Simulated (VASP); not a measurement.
Set up this calculation in VASP 6.6.1, as the native input.

```yaml
Task: relaxation of cell and atoms
Functional: PBE
Potentials_or_basis: VASP PAW PBE potentials, release 64 (Na_pv, Cu, Te)
Cutoff: 600 eV
k_mesh: 4 × 4 × 4
Occupations: gaussian, width 0.1 eV
Spin: no spin polarisation
Dipole_correction: no
Further_INCAR_settings: ALGO = Fast; EDIFF = 1e-06; IBRION = 2; EDIFFG = -0.04; NSW = 90; ISIF = 3
```

The structure of Na5CuTe4 lies in POSCAR:

```
Na5CuTe4
1.0
    0.0000000000      5.1801616500      5.1801616500
    5.1801616500      0.0000000000      5.1801616500
    5.1801616500      5.1801616500      0.0000000000
Na Cu Te
5 1 4
Direct
    0.8802819600      0.8802819600      0.8802819600
    0.8802819600      0.8802819600      0.3591541300
    0.8802819600      0.3591541300      0.8802819600
    0.3591541300      0.8802819600      0.8802819600
    0.0000000000      0.0000000000      0.0000000000
    0.2500000000      0.2500000000      0.2500000000
    0.3748452100      0.3748452100      0.3748452100
    0.3748452100      0.3748452100      0.8754643600
    0.3748452100      0.8754643600      0.3748452100
    0.8754643600      0.3748452100      0.3748452100
```

The cell was generated, and may not be a known phase.

These files were run (other wordings do the same):

INCAR

```
SYSTEM = Na5CuTe4
PREC = Accurate
ENCUT = 600
EDIFF = 1E-6
ISMEAR = 0
SIGMA = 0.1
LREAL = .FALSE.
LASPH = .TRUE.
NELM = 60
ALGO = Fast
ISIF = 3
LWAVE = .FALSE.
LCHARG = .FALSE.
GGA = PE
IBRION = 2
NSW = 90
EDIFFG = -0.04
```

KPOINTS

```
regular mesh
0
G
  4 4 4
  0 0 0
```

Potentials or basis: VASP PAW PBE potentials, release 64 (Na_pv, Cu, Te).

Run with:

```console
$ cat potpaw_PBE.64/Na_pv/POTCAR potpaw_PBE.64/Cu/POTCAR potpaw_PBE.64/Te/POTCAR > POTCAR
$ mpirun -np 1 vasp_std > vasp.out
```

Results of the run:

```
Relaxed volume                        : 32.11 Å³/atom
Relaxed cell                          : a = 7.686 Å, b = 7.686 Å, c = 7.686 Å, α = 60.00°, β = 60.00°, γ = 60.00°
Space group after relaxing (to 0.1 Å) : F-43m (No. 216)
Energy gained by relaxing             : 395.4 meV/atom
Ionic steps                           : 13
Pressure after relaxing               : 0.0 GPa
Largest force after relaxing          : 0.018 eV/Å
Band gap on the k mesh                : zero (bands 35 and 36 overlap by 0.70 eV)
```

Caveat: the volume moved by over 15 % at a fixed basis, so the end points are rough; spin-orbit coupling is left out, which moves the levels of the heavy elements.

Run time: 19 min on 1 thread of Intel(R) Xeon(R) 6975P-C (Granite Rapids), with other jobs on the host, peak memory 0.62 GiB.
